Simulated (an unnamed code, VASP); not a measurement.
**Ge in VASP and in the unnamed code**

```
Ge
1.0
     1.43208   -2.66553    0.00000
     1.43208    2.66553    0.00000
     0.00000    0.00000    2.56332
Ge
1
Direct
  0.50000 0.50000 0.00000
```

Change from the starting cell: strain +0.025 along x and y, -0.050 along z, atoms carried along.

Alike in both runs: task single point; functional r2SCAN; k mesh 20 × 20 × 18; occupations gaussian, width 0.15 eV; no spin polarisation.

|  | VASP | unnamed code |
| --- | --- | --- |
| version | VASP 6.6.1 | unnamed code |
| potentials or method | VASP PAW PBE potentials, release 64 (Ge_d) | scalar-relativistic, plane waves, PAW |
| plane-wave cutoff (eV) | 520 | 500 |
| valence electrons in the cell | 14 | 14 |

The unnamed code gave:

| Quantity | Value |
| --- | --- |
| gap on the k mesh at the Fermi level (eV) | none |
| pressure (GPa) | -2.3 |
| traceless stress, the component that is largest in VASP (GPa) | 8.05 |

**Question.** Estimate VASP's values.

**Answer.** gap on the k mesh at the Fermi level (eV): none; pressure (GPa): -2.5; traceless stress, the component that is largest in VASP (GPa): 8.09.

VASP's potentials were made for PBE, not for r2SCAN. A gap of «none» marks a metal or a gap that the smearing closes. The functional is the same, so the differences come from potentials, cutoffs and numerics.

How long it took:

|  | VASP | unnamed code |
| --- | --- | --- |
| wall time | not given | 23 s |
| run on | 1 core | 1 thread |
| processor | Intel Xeon 6975P-C (Granite Rapids) | Intel Xeon Platinum 8488C (Sapphire Rapids) |
| launch command | `mpirun -np 1 vasp_std > vasp.out` | `dft run input.yaml --threads 1 --pin off --max-ram 2560MiB --backend cpu --events-out ev --progress --plain --runs-dir out` |

Each run was timed once on a shared host, so it is rough. A time includes anything else that the run computed. The unnamed code was a development build.
